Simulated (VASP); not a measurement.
Write the native input for VASP 6.6.1 that does the following.

| Quantity | Value |
| --- | --- |
| Task | relaxation of cell and atoms |
| Functional | PBE |
| Potentials or basis | VASP PAW PBE potentials, release 64 (Tl_d, Mo_sv) |
| Cutoff | 600 eV |
| k mesh | 12 × 12 × 12 |
| Occupations | gaussian, width 0.1 eV |
| Spin | no spin polarisation |
| Dipole correction | no |
| Further INCAR settings | ALGO = Fast; EDIFF = 1e-06; IBRION = 2; EDIFFG = -0.01; NSW = 100; ISIF = 3 |

The structure of TlMo3 lies in POSCAR:

```
TlMo3
1.0
    4.0867526031      0.0000000000      0.0000000000
    0.0000000000      4.0867526031      0.0000000000
    0.0000000000      0.0000000000      4.0867526031
Tl Mo
1 3
Direct
    0.0000000000      0.0000000000      0.0000000000
    0.0000000000      0.5000000000      0.5000000000
    0.5000000000      0.0000000000      0.5000000000
    0.5000000000      0.5000000000      0.0000000000
```

One way to write it, as run:

INCAR

```
PREC     = Accurate       # precision mode
ENCUT    = 600            # plane-wave cutoff, eV
EDIFF    = 1E-6           # SCF threshold, eV
ISMEAR   = 0              # smearing method
SIGMA    = 0.1            # smearing width, eV
LREAL    = F              # projectors in reciprocal space
LASPH    = T              # aspherical terms in the spheres
NELM     = 100            # most SCF steps
ALGO     = Fast           # electronic algorithm
ISIF     = 3              # what is computed and relaxed
LWAVE    = F              # write WAVECAR
LCHARG   = F              # write CHGCAR
GGA      = PE             # functional
IBRION   = 2              # ionic algorithm
NSW      = 100            # ionic steps
EDIFFG   = -0.01          # ionic threshold
```

KPOINTS

```
Automatic mesh
0
Gamma
  12 12 12
```

Potentials or basis: VASP PAW PBE potentials, release 64 (Tl_d, Mo_sv).

Command:

```sh
$ cat potpaw_PBE.64/Tl_d/POTCAR potpaw_PBE.64/Mo_sv/POTCAR > POTCAR
$ mpirun -np 1 vasp_std > vasp.out
```

Results of the run:

| Property | Result |
| --- | --- |
| Relaxed volume | 17.09 Å³/atom |
| Relaxed cell | a = 4.089 Å, b = 4.089 Å, c = 4.089 Å, α = 90.00°, β = 90.00°, γ = 90.00° |
| Space group after relaxing (to 0.1 Å) | Pm-3m (No. 221) |
| Energy gained by relaxing | 0.0 meV/atom |
| Ionic steps | 3 |
| Pressure after relaxing | 0.0 GPa |
| Band gap on the k mesh | zero (an odd number of electrons rules out a gap without spin polarisation) |

Caveat: spin-orbit coupling is left out, which moves the levels of the heavy elements.

Wall time 3.8 min on 1 thread of Intel(R) Xeon(R) 6975P-C (Granite Rapids), on a shared host, peak memory 0.36 GiB.
